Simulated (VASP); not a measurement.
# Ag (Im-3m) in VASP: further runs, part 2 of 2

VASP 6.6.1. Earlier steps stand in the parts before.

## (5) Single point, r2SCAN (17.65 Å³/atom)

This run uses another cell than the first one, of 17.65 Å³/atom.

The input, POSCAR:

```
Ag
1.0
   -1.6400479097      1.6400479097      1.6400479097
    1.6400479097     -1.6400479097      1.6400479097
    1.6400479097      1.6400479097     -1.6400479097
Ag
1
Direct
    0.0000000000      0.0000000000      0.0000000000
```

The input, INCAR.step1:

```
PREC = Accurate
ENCUT = 550
ISMEAR = 0
SIGMA = 0.05
LREAL = False
LASPH = True
NELM = 120
NBANDS = 12
GGA = PE
ALGO = Normal
EDIFF = 1E-5
LWAVE = True
LCHARG = False
GGA_COMPAT = False
```

The input, INCAR.step2:

```
PREC = Accurate
ENCUT = 550
EDIFF = 1E-6
ISMEAR = 0
SIGMA = 0.05
LREAL = False
LASPH = True
NELM = 120
ALGO = Normal
ISIF = 2
LWAVE = False
LCHARG = False
METAGGA = R2SCAN
LMIXTAU = True
NBANDS = 12
ISTART = 1
GGA_COMPAT = False
```

The input, KPOINTS:

```
Automatic mesh
0
Gamma
  18 18 18
```

Potentials or basis: VASP PAW PBE potentials, release 64 (Ag).

Run with:

```bash
$ cat potpaw_PBE.64/Ag/POTCAR > POTCAR
$ cp INCAR.step1 INCAR
$ mpirun -np 1 vasp_std > vasp.out
$ cp INCAR.step2 INCAR
$ mpirun -np 1 vasp_std > vasp.out
```

OUTCAR:

```text
PREC = Accurate
   ENCUT = 550
   EDIFF = 1E-6
   ISMEAR = 0
   LREAL = False
   LASPH = True
   NELM = 120
   ISIF = 2
   METAGGA = R2SCAN
   ISTART = 1

 ion  position               nearest neighbor table
   1  0.000  0.000  0.000-

  LATTYP: Found a body centered cubic cell.
 ALAT       =     3.2800958194

  Lattice vectors:

 A1 = (  -1.6400479097,   1.6400479097,   1.6400479097)
 A2 = (   1.6400479097,  -1.6400479097,   1.6400479097)
 A3 = (   1.6400479097,   1.6400479097,  -1.6400479097)

Analysis of symmetry for initial positions (statically):
=====================================================================
 Subroutine PRICEL returns:
 Original cell was already a primitive cell.

 Routine SETGRP: Setting up the symmetry group for a
 body centered cubic supercell.

 Subroutine GETGRP returns: Found 48 space group operations
 (whereof 48 operations were pure point group operations)
 out of a pool of 48 trial point group operations.

The static configuration has the point symmetry O_h .

Analysis of symmetry for dynamics (positions and initial velocities):
=====================================================================
 Subroutine PRICEL returns:
 Original cell was already a primitive cell.

 Routine SETGRP: Setting up the symmetry group for a
 body centered cubic supercell.

 Subroutine GETGRP returns: Found 48 space group operations
 (whereof 48 operations were pure point group operations)
 out of a pool of 48 trial point group operations.

The dynamic configuration has the point symmetry O_h .

 Subroutine INISYM returns: Found 48 space group operations
 (whereof 48 operations are pure point group operations),
 and found     1 'primitive' translations

----------------------------------------------------------------------------------------

                                     Primitive cell

  volume of cell :      17.6453

  direct lattice vectors                    reciprocal lattice vectors
    -1.640047910  1.640047910  1.640047910     0.000000000  0.304869143  0.304869143
     1.640047910 -1.640047910  1.640047910     0.304869143  0.000000000  0.304869143
     1.640047910  1.640047910 -1.640047910     0.304869143  0.304869143  0.000000000

  length of vectors
     2.840646306  2.840646306  2.840646306     0.431150076  0.431150076  0.431150076

  position of ions in fractional coordinates (direct lattice)
     0.000000000  0.000000000  0.000000000

  ion indices of the primitive-cell ions
   primitive index   ion index
                 1           1

----------------------------------------------------------------------------------------

 KPOINTS: Automatic mesh

Automatic generation of k-mesh.
 Grid dimensions read from file:
 generate k-points for:   18   18   18

 Generating k-lattice:

  Cartesian coordinates                     Fractional coordinates (reciprocal lattice)
     0.000000000  0.016937175  0.016937175     0.055555556  0.000000000  0.000000000
     0.016937175  0.000000000  0.016937175     0.000000000  0.055555556  0.000000000
     0.016937175  0.016937175  0.000000000     0.000000000  0.000000000  0.055555556

  Length of vectors
     0.023952782  0.023952782  0.023952782

  Shift w.r.t. Gamma in fractional coordinates (k-lattice)
     0.000000000  0.000000000  0.000000000

 Subroutine IBZKPT returns following result:
 ===========================================

 Found    195 irreducible k-points:

 Following reciprocal coordinates:
            Coordinates               Weight
  0.000000  0.000000  0.000000      1.000000
  0.055556  0.000000  0.000000     12.000000
  0.111111  0.000000  0.000000     12.000000
  0.166667  0.000000  0.000000     12.000000
  0.222222  0.000000  0.000000     12.000000
  0.277778  0.000000  0.000000     12.000000
[... 16 lines left out ...]
  0.333333  0.111111  0.000000     48.000000
  0.388889  0.111111 -0.000000     48.000000
 [... further k-points ...]
   k-points           NKPTS =    195   k-points in BZ     NKDIM =    195   number of bands    NBANDS=     12
   number of dos      NEDOS =    301   number of ions     NIONS =      1
   total plane-waves  NPLWV =  13824
   dimension x,y,z NGX =    24 NGY =   24 NGZ =   24
   dimension x,y,z NGXF=    48 NGYF=   48 NGZF=   48
   ions per type =               1
   NGX,Y,Z   is equivalent  to a cutoff of  14.05, 14.05, 14.05 a.u.
   NGXF,Y,Z  is equivalent  to a cutoff of  28.09, 28.09, 28.09 a.u.
 SYSTEM =  unknown system
   PREC   = accura    normal or accurate (medium, high low for compatibility)
   ISTART =      1    job   : 0-new  1-cont  2-samecut
   ICHARG =      0    charge: 1-file 2-atom 10-const
   ISPIN  =      1    spin polarized calculation?
   LNONCOLLINEAR =      F non collinear calculations
   LSORBIT =      F    spin-orbit coupling
   LASPH  =      T    aspherical Exc in radial PAW
   ENCUT  =  550.0 eV  40.42 Ry    6.36 a.u.   5.43  5.43  5.43*2*pi/ulx,y,z
   NELM   =    120;   NELMIN=  2; NELMDL=  0     # of ELM steps
   EDIFF  = 0.1E-05   stopping-criterion for ELM
   LREAL  =      F    real-space projection
   EDIFFG = 0.1E-04   stopping-criterion for IOM
   NSW    =      0    number of steps for IOM
   IBRION =     -1    ionic relax: 0-MD 1-quasi-New 2-CG
   NFREE  =      0    steps in history (QN), initial steepest desc. (CG)
   ISIF   =      2    stress and relaxation
   ISYM   =      2    0-nonsym 1-usesym 2-fastsym
   POTIM  = 0.5000    time-step for ionic-motion
   TEBEG  =    0.0;   TEEND  =   0.0 temperature during run
   PSTRESS=    0.0 pullay stress
   NELECT =      11.0000    total number of electrons
   NUPDOWN=      -1.0000    fix difference up-down
   EMIN   =  10.00;   EMAX   =-10.00  energy-range for DOS
   EFERMI =   0.00;   METHOD = LEGACY
   ISMEAR =     0;   SIGMA  =   0.05  broadening in eV -4-tet -1-fermi 0-gaus
   EFERMI_NEDOS =   21; number of points for ismear=-14 and -15
   IALGO  =     38    algorithm
   IMIX   =      4    mixing-type and parameters
     AMIX     =   0.40;   BMIX     =  1.00
     AMIX_MAG =   1.60;   BMIX_MAG =  1.00
  volume/ion in A,a.u.               =      17.65       119.08
  Fermi-wavevector in a.u.,A,eV,Ry     =   1.398500  2.642782 26.610312  1.955803
  Thomas-Fermi vector in A             =   2.521652
   LORBIT       =      0    0 simple, 1 ext, 2 COOP (PROOUT), +10 PAW based schemes
   METAGGA = R2SCAN    functional components
   LHFCALC =     F    Hartree Fock is set to
   AEXX    =    0.0000 exact exchange contribution
   IVDW    =     0    specifies the selected vdW correction
   LEPSILON=     F    determine dielectric tensor
   LRPA    =     F    only Hartree local field effects (RPA)
 non-spin polarized calculation
 Gauss-broadening in eV      SIGMA  =   0.05
  energy-cutoff  :      550.00
  volume of cell :       17.65
 maximum number of plane-waves:       537
 NGX is ok and might be reduce to    24

 number of electron      11.0000004 magnetization

 Free energy of the ion-electron system (eV)
  ---------------------------------------------------
  ext. energy  EPLUGINS =         0.00000000
  ---------------------------------------------------
  free energy    TOTEN  =       -21.31908301 eV

  energy without entropy =      -21.31859964  energy(sigma->0) =      -21.31884133

 E-fermi :   7.9870     XC(G=0): -12.7254

 val. band max:        7.9657647868   @ k =   0.3889   0.0556   0.0556
 cond. band min:       7.9987749227   @ k =  -0.3889   0.4444   0.1111
 fundamental gap:      0.0330101359
 Fermi energy:         7.9870114271

 k-point     1 :       0.0000    0.0000    0.0000
  band No.  band energies     occupation
      1       0.2803      2.00000
      2       2.8438      2.00000
      3       2.8438      2.00000
      4       2.8438      2.00000
      5       4.1256      2.00000
      6       4.1256      2.00000
      7      26.5564      0.00000
      8      26.5564      0.00000
      9      26.5564      0.00000
     10      32.4942      0.00000
     11      32.4942      0.00000
     12      32.4942      0.00000
[... 331 lines left out ...]
 k-point    24 :       0.3889    0.1111   -0.0000
  band No.  band energies     occupation
      1       1.6481      2.00000
      2       2.1806      2.00000
      3       3.9763      2.00000
      4       4.0729      2.00000
      5       4.6925      2.00000
      6       8.1506      0.00000
      7      13.0521      0.00000
      8      20.2729      0.00000
      9      22.4701      0.00000
     10      28.5276      0.00000
     11      31.4297      0.00000
     12      32.5997      0.00000

 [... further k-points ...]

------------------------ aborting loop because EDIFF is reached ----------------------------------------

  FORCE on cell =-STRESS in cart. coord.  units (eV):
  Direction    XX          YY          ZZ          XY          YZ          ZX
  --------------------------------------------------------------------------------------
  -------------------------------------------------------------------------------------
  Total       -0.0971471     -0.0971471     -0.0971471     -0.0000000     -0.0000000      0.0000000
  in kB       -8.8208599     -8.8208599     -8.8208599     -0.0000000     -0.0000000      0.0000000
  external PRESSURE =      -8.8208599 kB  Pullay stress =       0.0000000 kB

 VOLUME and BASIS-vectors are now :
 -----------------------------------------------------------------------------
  energy-cutoff  :      550.00
  volume of cell :       17.65
      direct lattice vectors                 reciprocal lattice vectors
    -1.640047910  1.640047910  1.640047910     0.000000000  0.304869143  0.304869143
     1.640047910 -1.640047910  1.640047910     0.304869143  0.000000000  0.304869143
     1.640047910  1.640047910 -1.640047910     0.304869143  0.304869143  0.000000000

 POSITION                                       TOTAL-FORCE (eV/Angst)
 -----------------------------------------------------------------------------------
      0.00000      0.00000      0.00000        -0.000000     -0.000000      0.000000
 -----------------------------------------------------------------------------------
    total drift:                                0.000000      0.000000     -0.000000

  FREE ENERGIE OF THE ION-ELECTRON SYSTEM (eV)
  ---------------------------------------------------
  free  energy   TOTEN  =       -21.3190830103 eV

  energy  without entropy=      -21.3185996399  energy(sigma->0) =      -21.31884133
```

OUTCAR.step1:

```text
PREC = Accurate
   ENCUT = 550
   ISMEAR = 0
   LREAL = False
   LASPH = True
   NELM = 120
[... 575 lines left out ...]

 POSITION                                       TOTAL-FORCE (eV/Angst)
 -----------------------------------------------------------------------------------
      0.00000      0.00000      0.00000         0.000000      0.000000      0.000000
 -----------------------------------------------------------------------------------
    total drift:                               -0.000000      0.000000      0.000000

  FREE ENERGIE OF THE ION-ELECTRON SYSTEM (eV)
  ---------------------------------------------------
  free  energy   TOTEN  =        -2.6790309527 eV

  energy  without entropy=       -2.6782544220  energy(sigma->0) =       -2.67864269
```

Wall time 81 s (1 thread of Intel Xeon 8481C, shared host); peak memory 0.18 GiB.

What came out:

| Item | Value |
| --- | --- |
| Free energy | -21.3191 eV |
| Pressure | -0.9 GPa |
| Band gap on the k mesh | zero (an odd number of electrons rules out a gap without spin polarisation) |

Caveat: the PAW data sets were made with another functional, which shifts forces and pressure a little.

## (6) Overview

```csv
level,cell,k mesh,cutoff (eV),gap on the mesh (eV),pressure (GPa)
PBE,"a = 2.843 Å, angles 109.5°, 1 atom",8 × 8 × 8,500,none,1.4
r2SCAN,"a = 2.831 Å, angles 109.5°, 1 atom",18 × 18 × 18,550,none,0.1
PBE,"a = 2.857 Å, angles 109.5°, 1 atom",8 × 8 × 8,500,none,0.0
r2SCAN,"a = 2.841 Å, angles 109.5°, 1 atom",18 × 18 × 18,550,none,-0.9
```

Alike in all rows: task single point; potentials or basis VASP PAW PBE potentials, release 64 (Ag); no spin polarisation; smearing gaussian 0.05 eV.

Caveats: the PAW data sets were made with another functional, which shifts forces and pressure a little (at least some runs).

Total energies depend on the potentials used, so only differences within one code and one set of settings carry meaning.

The gap in the log of VASP goes by the Fermi energy; the results here count the filled bands.